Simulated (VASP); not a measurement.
Si2Ge:

```
CELL_PARAMETERS angstrom
3.38374 0.00000 0.00000
0.00000 3.38374 0.00000
0.00000 0.00000 4.64223
ATOMIC_POSITIONS crystal
Si 0.50000 0.50000 0.50000
Si 0.00000 0.00000 0.00000
Ge 0.00000 0.00000 0.50000
```

The cell was generated, and may not be a known phase.

- Program: VASP 6.6.1
- Task: relaxation of cell and atoms
- Functional: PBE
- Potentials or basis: VASP PAW PBE potentials, release 64 (Si, Ge_d)
- Cutoff: 500 eV
- k mesh: 6 × 6 × 4
- Occupations: gaussian, width 0.2 eV
- Spin: no spin polarisation

At the start: pressure 15.2 GPa; volume 17.72 Å³/atom.

Task: How do energy, volume and symmetry change on relaxing?

Result: Over 3 steps the energy falls by 157.8 meV/atom and the volume is 20.94 Å³/atom (+18.2 %); space group P4/mmm (No. 123, to 0.1 Å) before and after.

Step by step:
```
step  energy change (eV)  largest force (eV/Å)  pressure (GPa)  volume (Å³)
   1              0.0000                0.0000           15.19        53.15
   2             -0.4263                0.0000           -3.23        67.03
   3             -0.4733                0.0000            0.02        62.81
```

Final structure:
```yaml
crystal:
  lattice:
    - [3.51290, 0.00000, 0.00000]
    - [0.00000, 3.51290, 0.00000]
    - [0.00000, 0.00000, 5.09013]
  atoms:
    - { symbol: Si, position: [0.50000, 0.50000, 0.50000] }
    - { symbol: Si, position: [0.00000, 0.00000, 0.00000] }
    - { symbol: Ge, position: [0.00000, 0.00000, 0.50000] }
```

Caveat: the volume moved by over 15 % at a fixed basis, so the end points are rough.

Timing: the PBE cell relaxation behind this (3 atoms in its input) needed 60 s of wall time on one MPI rank of Intel Xeon (Emerald Rapids). Command: `mpirun -np 1 vasp_std > vasp.out`. The host was shared with other jobs.
